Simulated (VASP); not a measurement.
# Ta2AlF3 (R-3m) in VASP: further runs, part 2 of 2

VASP 6.6.1.

## (3) Single point, PBE, collinear spin

This run uses another cell than the first one, of 13.42 Å³/atom.

INCAR reads:

```
PREC = Accurate
ENCUT = 600
EDIFF = 1E-6
ISMEAR = 0
SIGMA = 0.1
LREAL = F
LASPH = T
NELM = 200
ALGO = Normal
ISIF = 2
LWAVE = F
LCHARG = F
ISPIN = 2
MAGMOM = 1 1 0 0 0 0
LORBIT = 11
LMAXMIX = 4
GGA = PE
NBANDS = 36
GGA_COMPAT = F
```

KPOINTS reads:

```
Automatic mesh
0
Gamma
  6 6 6
```

POSCAR reads:

```
Ta2AlF3
1.0
    2.5460856543      1.4699832379      3.5850660495
   -2.5460856543      1.4699832379      3.5850660495
    0.0000000000     -2.9399664758      3.5850660495
Ta Al F
2 1 3
Direct
    0.8550610447      0.8550610447      0.8550610447
    0.1449389553      0.1449389553      0.1449389553
    0.5000000000      0.5000000000      0.5000000000
    0.5000000000      0.5000000000      0.0000000000
    0.0000000000      0.5000000000      0.5000000000
    0.5000000000      0.0000000000      0.5000000000
```

Potentials or basis: VASP PAW PBE potentials, release 64 (Ta_pv, Al, F).

On the command line:

```bash
$ cat potpaw_PBE.64/Ta_pv/POTCAR potpaw_PBE.64/Al/POTCAR potpaw_PBE.64/F/POTCAR > POTCAR
$ mpirun -np 1 vasp_std > vasp.out
```

OUTCAR:

```text
PREC = Accurate
   ENCUT = 600
   EDIFF = 1E-6
   ISMEAR = 0
   LREAL = F
   LASPH = T
   NELM = 200
   ISIF = 2
   ISPIN = 2
   LORBIT = 11
   GGA = PE

 ion  position               nearest neighbor table
   1  0.855  0.855  0.855-   5 2.50   6 2.50   4 2.50   3 2.95   3 2.95   3 2.95   2 2.98   2 2.98
                             2 2.98   2 3.12
   2  0.145  0.145  0.145-   5 2.50   6 2.50   4 2.50   3 2.95   3 2.95   3 2.95   1 2.98   1 2.98
                             1 2.98   1 3.12
   3  0.500  0.500  0.500-   5 2.32   6 2.32   6 2.32   5 2.32   4 2.32   4 2.32   1 2.95   2 2.95
                             1 2.95   2 2.95   1 2.95   2 2.95
   4  0.500  0.500  0.000-   3 2.32   3 2.32   1 2.50   2 2.50
   5  0.000  0.500  0.500-   3 2.32   3 2.32   1 2.50   2 2.50
   6  0.500  0.000  0.500-   3 2.32   3 2.32   1 2.50   2 2.50

  LATTYP: Found a trigonal (rhomboedric) cell.
 ALAT       =     4.6363888381
 COS(alpha) =     0.3968625268

  Lattice vectors:

 A1 = (   2.5460856543,   1.4699832379,   3.5850660495)
 A2 = (  -2.5460856543,   1.4699832379,   3.5850660495)
 A3 = (   0.0000000000,  -2.9399664758,   3.5850660495)

Analysis of symmetry for initial positions (statically):
=====================================================================
 Subroutine PRICEL returns:
 Original cell was already a primitive cell.

 Routine SETGRP: Setting up the symmetry group for a
 trigonal (rhombohedral) supercell.

 Subroutine GETGRP returns: Found 12 space group operations
 (whereof 12 operations were pure point group operations)
 out of a pool of 12 trial point group operations.

The static configuration has the point symmetry D_3d.

Analysis of symmetry for dynamics (positions and initial velocities):
=====================================================================
 Subroutine PRICEL returns:
 Original cell was already a primitive cell.

 Routine SETGRP: Setting up the symmetry group for a
 trigonal (rhombohedral) supercell.

 Subroutine GETGRP returns: Found 12 space group operations
 (whereof 12 operations were pure point group operations)
 out of a pool of 12 trial point group operations.

The dynamic configuration has the point symmetry D_3d.

Analysis of structural, dynamic, and magnetic symmetry:
=====================================================================
 Subroutine PRICEL returns:
 Original cell was already a primitive cell.

 Routine SETGRP: Setting up the symmetry group for a
 trigonal (rhombohedral) supercell.

 Subroutine GETGRP returns: Found 12 space group operations
 (whereof 12 operations were pure point group operations)
 out of a pool of 12 trial point group operations.

The overall configuration has the point symmetry D_3d.

 Subroutine INISYM returns: Found 12 space group operations
 (whereof 12 operations are pure point group operations),
 and found     1 'primitive' translations

----------------------------------------------------------------------------------------

                                     Primitive cell

  volume of cell :      80.5070

  direct lattice vectors                    reciprocal lattice vectors
     2.546085654  1.469983238  3.585066049     0.196379882  0.113379978  0.092978296
    -2.546085654  1.469983238  3.585066049    -0.196379882  0.113379978  0.092978296
     0.000000000 -2.939966476  3.585066049     0.000000000 -0.226759955  0.092978296

[... 101 lines left out ...]
   PSTRESS=    0.0 pullay stress
   NELECT =      46.0000    total number of electrons
   NUPDOWN=      -1.0000    fix difference up-down
   EMIN   =  10.00;   EMAX   =-10.00  energy-range for DOS
   EFERMI =   0.00;   METHOD = LEGACY
   ISMEAR =     0;   SIGMA  =   0.10  broadening in eV -4-tet -1-fermi 0-gaus
   EFERMI_NEDOS =   21; number of points for ismear=-14 and -15
   IALGO  =     38    algorithm
   IMIX   =      4    mixing-type and parameters
     AMIX     =   0.40;   BMIX     =  1.00
     AMIX_MAG =   1.60;   BMIX_MAG =  1.00
  volume/ion in A,a.u.               =      13.42        90.55
  Fermi-wavevector in a.u.,A,eV,Ry     =   1.358468  2.567133 25.108683  1.845436
  Thomas-Fermi vector in A             =   2.485299
   LORBIT       =     11    0 simple, 1 ext, 2 COOP (PROOUT), +10 PAW based schemes
   GGA     = PE    functional components
   LHFCALC =     F    Hartree Fock is set to
   AEXX    =    0.0000 exact exchange contribution
   IVDW    =     0    specifies the selected vdW correction
   LEPSILON=     F    determine dielectric tensor
   LRPA    =     F    only Hartree local field effects (RPA)
 spin polarized calculation
 Gauss-broadening in eV      SIGMA  =   0.10
  energy-cutoff  :      600.00
  volume of cell :       80.51
 maximum number of plane-waves:      2721
 NGX is ok and might be reduce to    40

 number of electron      45.9999997 magnetization       0.0003441

 number of electron      45.9999997 magnetization      -0.0000051

 Free energy of the ion-electron system (eV)
  ---------------------------------------------------
  ext. energy  EPLUGINS =         0.00000000
  ---------------------------------------------------
  free energy    TOTEN  =       -36.55751124 eV

  energy without entropy =      -36.54252652  energy(sigma->0) =      -36.55001888

 E-fermi :   5.6822     XC(G=0): -11.3938

 val. band max:        5.6789386861   @ k =   0.5000   0.5000   0.3333
 cond. band min:       5.7002043876   @ k =   0.5000   0.5000   0.3333
 fundamental gap:      0.0212657015
 Fermi energy:         5.6822121386

 spin component 1

 k-point     1 :       0.0000    0.0000    0.0000
  band No.  band energies     occupation
      1     -29.5848      1.00000
      2     -29.4829      1.00000
      3     -29.4786      1.00000
      4     -29.4786      1.00000
      5     -29.1508      1.00000
      6     -29.1508      1.00000
[... 901 lines left out ...]
     34      13.7226      0.00000
     35      14.9830      0.00000

 [... further k-points ...]

 spin component 2

 k-point     1 :       0.0000    0.0000    0.0000
  band No.  band energies     occupation
      1     -29.5847      1.00000
      2     -29.4827      1.00000
      3     -29.4785      1.00000
      4     -29.4785      1.00000
      5     -29.1507      1.00000
      6     -29.1507      1.00000
[... 901 lines left out ...]
     34      13.7226      0.00000
     35      14.9830      0.00000

 [... further k-points ...]

 [bands above 35 left out]

------------------------ aborting loop because EDIFF is reached ----------------------------------------

  FORCE on cell =-STRESS in cart. coord.  units (eV):
  Direction    XX          YY          ZZ          XY          YZ          ZX
  --------------------------------------------------------------------------------------
  -------------------------------------------------------------------------------------
  Total       -0.1962661     -0.1962661     -0.2905191      0.0000000     -0.0000000      0.0000000
  in kB       -3.9059092     -3.9059092     -5.7816462      0.0000000     -0.0000000      0.0000000
  external PRESSURE =      -4.5311549 kB  Pullay stress =       0.0000000 kB

 VOLUME and BASIS-vectors are now :
 -----------------------------------------------------------------------------
  energy-cutoff  :      600.00
  volume of cell :       80.51
      direct lattice vectors                 reciprocal lattice vectors
     2.546085654  1.469983238  3.585066049     0.196379882  0.113379978  0.092978296
    -2.546085654  1.469983238  3.585066049    -0.196379882  0.113379978  0.092978296
     0.000000000 -2.939966476  3.585066049     0.000000000 -0.226759955  0.092978296

 POSITION                                       TOTAL-FORCE (eV/Angst)
 -----------------------------------------------------------------------------------
      0.00000      0.00000      9.19635        -0.000000     -0.000000     -0.005665
      0.00000      0.00000      1.55885        -0.000000      0.000000      0.005665
      0.00000      0.00000      5.37760        -0.000000      0.000000     -0.000000
      0.00000      1.46998      3.58507        -0.000000      0.000000     -0.000000
     -1.27304     -0.73499      3.58507         0.000000      0.000000     -0.000000
      1.27304     -0.73499      3.58507         0.000000      0.000000      0.000000
 -----------------------------------------------------------------------------------
    total drift:                                0.000000      0.000000     -0.000000

  FREE ENERGIE OF THE ION-ELECTRON SYSTEM (eV)
  ---------------------------------------------------
  free  energy   TOTEN  =       -36.5575112377 eV

  energy  without entropy=      -36.5425265231  energy(sigma->0) =      -36.55001888

 total charge

# of ion       s       p       d       tot
------------------------------------------
    1        0.378   6.058   2.203   8.639
    2        0.378   6.058   2.203   8.639
    3        0.450   0.251   0.000   0.701
    4        1.757   4.292   0.000   6.049
    5        1.757   4.292   0.000   6.049
    6        1.757   4.292   0.000   6.049
--------------------------------------------------
tot          6.475  25.244   4.406  36.125

 magnetization (x)

# of ion       s       p       d       tot
------------------------------------------
    1       -0.000   0.000   0.000   0.000
    2       -0.000   0.000   0.000   0.000
    3        0.000   0.000   0.000   0.000
    4        0.000  -0.000   0.000  -0.000
    5        0.000  -0.000   0.000  -0.000
    6        0.000  -0.000   0.000  -0.000
--------------------------------------------------
tot         -0.000  -0.000   0.000   0.000
```

It took 5.9 min on 1 thread of Oxide Virtual Turin-like, shared host; peak memory 0.34 GiB.

What came out:

```yaml
Free_energy: -36.5575 eV
Pressure: -0.5 GPa
Largest_force: 0.006 eV/Å
Band_gap_on_the_k_mesh: zero (filled and empty bands overlap)
Net_moment: 0.00 μB per cell
Valence_electrons_inside_the_program's_atomic_spheres: Ta 8.64; Al 0.70; F 6.05
```

Forces on the atoms (eV/Å):
```
Ta   0.000  0.000 -0.006
Ta   0.000  0.000  0.006
Al   0.000  0.000  0.000
F    0.000  0.000  0.000
F    0.000  0.000  0.000
F    0.000  0.000  0.000
```

Levels at points of the mesh, in eV from the Fermi level:
Spin up:
| k point | band 20 | band 21 | band 22 | band 23 | band 24 | band 25 | band 26 | band 27 |
| --- | --- | --- | --- | --- | --- | --- | --- | --- |
| (0.00, 0.00, 0.00) | -1.37 | -0.48 | -0.48 | 0.17 | 0.17 | 1.14 | 1.14 | 1.99 |
| (0.50, 0.00, 0.00) | -2.42 | -1.92 | -0.73 | -0.29 | 0.07 | 1.13 | 1.96 | 2.12 |
| (0.50, 0.50, 0.00) | -2.10 | -1.45 | -0.80 | -0.21 | -0.05 | 0.94 | 1.56 | 2.07 |
| (0.50, 0.50, 0.50) | -1.74 | -1.74 | -1.02 | 0.07 | 0.07 | 0.86 | 0.86 | 2.20 |
Spin down:
```tsv
k point	band 21	band 22	band 23	band 24	band 25	band 26
(0.00, 0.00, 0.00)	-0.48	-0.48	0.17	0.17	1.14	1.14
(0.50, 0.00, 0.00)	-1.92	-0.73	-0.29	0.07	1.13	1.96
(0.50, 0.50, 0.00)	-1.45	-0.80	-0.21	-0.05	0.94	1.56
(0.50, 0.50, 0.50)	-1.74	-1.02	0.07	0.07	0.86	0.86
```

Caveat: spin-orbit coupling is left out, which moves the levels of the heavy elements.

## (4) Single point, PBE, collinear spin

This run uses another cell than the first one, of 14.04 Å³/atom.

INCAR reads:

```
SYSTEM = Ta2AlF3
ALGO     = Normal         ! electronic algorithm
EDIFF    = 1E-6           ! SCF threshold, eV
ENCUT    = 600            ! plane-wave cutoff, eV
GGA      = PE             ! functional
GGA_COMPAT= .False.      
ISIF     = 2              ! what is computed and relaxed
ISMEAR   = 0              ! smearing method
ISPIN    = 2              ! spin polarisation
LASPH    = .True.         ! aspherical terms in the spheres
LCHARG   = .False.        ! write CHGCAR
LMAXMIX  = 4              ! l up to which the mixer works
LORBIT   = 11             ! projections on sites
LREAL    = .False.        ! projectors in reciprocal space
LWAVE    = .False.        ! write WAVECAR
MAGMOM   = 1 1 0 0 0 0    ! initial moments
NBANDS   = 36             ! bands
NELM     = 200            ! most SCF steps
PREC     = Accurate       ! precision mode
SIGMA    = 0.1            ! smearing width, eV
```

KPOINTS reads:

```
k-points
0
Gamma
  6 6 6
  0 0 0
```

POSCAR reads:

```
Ta2AlF3
1.0
    2.5480661600      1.4711266800      3.7462167300
   -2.5480661600      1.4711266800      3.7462167300
    0.0000000000     -2.9422533700      3.7462167300
Ta Al F
2 1 3
Direct
    0.8720504600      0.8720504600      0.8720504600
    0.1279495400      0.1279495400      0.1279495400
    0.5000000000      0.5000000000      0.5000000000
    0.5000000000      0.5000000000      0.0000000000
    0.0000000000      0.5000000000      0.5000000000
    0.5000000000      0.0000000000      0.5000000000
```

On the command line:

```bash
$ cat potpaw_PBE.64/Ta_pv/POTCAR potpaw_PBE.64/Al/POTCAR potpaw_PBE.64/F/POTCAR > POTCAR
$ mpirun -np 1 vasp_std > vasp.out
```

Run time: 9.6 min. Hardware: 1 thread of Oxide Virtual Turin-like, shared host; peak memory 0.36 GiB.

The run converged. Its results:

- Free energy: -36.3556 eV
- Pressure: -6.8 GPa
- Largest force: 0.879 eV/Å
- Band gap on the k mesh: zero (filled and empty bands overlap)
- Net moment: 0.00 μB per cell
- Valence electrons inside the program's atomic spheres: Ta 8.61; Al 0.68; F 6.03

Forces in eV/Å, atoms in the order of the input:
```
Ta   0.000  0.000 -0.879
Ta   0.000  0.000  0.879
Al   0.000  0.000  0.000
F    0.000  0.000  0.000
F    0.000  0.000  0.000
F    0.000  0.000  0.000
```

Stress tensor (GPa, compression positive):
```
-8.36  0.00  0.00
 0.00 -8.36  0.00
 0.00  0.00 -3.57
```

Levels at points of the mesh, in eV from the Fermi level:
Spin up:
```csv
k point,band 19,band 20,band 21,band 22,band 23,band 24,band 25,band 26,band 27,band 28
"(0.00, 0.00, 0.00)",-3.51,-1.15,-0.39,-0.39,0.18,0.18,1.63,1.63,2.62,3.00
"(0.50, 0.00, 0.00)",-2.16,-2.00,-1.39,-0.32,-0.18,0.39,0.97,1.64,2.21,2.51
"(0.50, 0.50, 0.00)",-1.79,-1.51,-0.81,-0.69,0.00,0.04,0.06,1.85,2.46,2.65
"(0.50, 0.50, 0.50)",-1.61,-1.53,-1.53,-1.04,0.09,0.09,1.76,2.14,2.14,2.22
```
Spin down:
| k point | band 19 | band 20 | band 21 | band 22 | band 23 | band 24 | band 25 | band 26 | band 27 | band 28 |
| --- | --- | --- | --- | --- | --- | --- | --- | --- | --- | --- |
| (0.00, 0.00, 0.00) | -3.51 | -1.15 | -0.39 | -0.39 | 0.18 | 0.18 | 1.63 | 1.63 | 2.62 | 3.00 |
| (0.50, 0.00, 0.00) | -2.16 | -2.00 | -1.39 | -0.32 | -0.18 | 0.39 | 0.97 | 1.64 | 2.21 | 2.51 |
| (0.50, 0.50, 0.00) | -1.79 | -1.51 | -0.81 | -0.69 | 0.00 | 0.04 | 0.06 | 1.85 | 2.46 | 2.65 |
| (0.50, 0.50, 0.50) | -1.61 | -1.53 | -1.53 | -1.04 | 0.09 | 0.09 | 1.76 | 2.14 | 2.14 | 2.22 |

Caveat: the cell stands under tension; spin-orbit coupling is left out, which moves the levels of the heavy elements.

## (5) Summary

```csv
spin,cell,k mesh,cutoff (eV),gap on the mesh (eV),pressure (GPa),moment (μB),largest force (eV/Å)
off,"a = 5.487 Å, angles 50.8°, 6 atoms, atomic positions A",12 × 12 × 12,520,none,0.0,-,0.08
collinear,"a = 4.636 Å, angles 66.6°, 6 atoms, atomic positions B",6 × 6 × 6,600,none,-0.5,0.00,0.01
collinear,"a = 4.764 Å, angles 64.7°, 6 atoms, atomic positions C",6 × 6 × 6,600,none,-6.8,0.00,0.88
```

Alike in all rows: task single point; level PBE; potentials or basis VASP PAW PBE potentials, release 64 (Ta_pv, Al, F); smearing gaussian 0.1 eV.

Caveats: spin-orbit coupling is left out, which moves the levels of the heavy elements; the cell stands under tension (at least some runs).

Total energies depend on the potentials used, so only differences within one code and one set of settings carry meaning.

The gap in the log of VASP goes by the Fermi energy; the results here count the filled bands.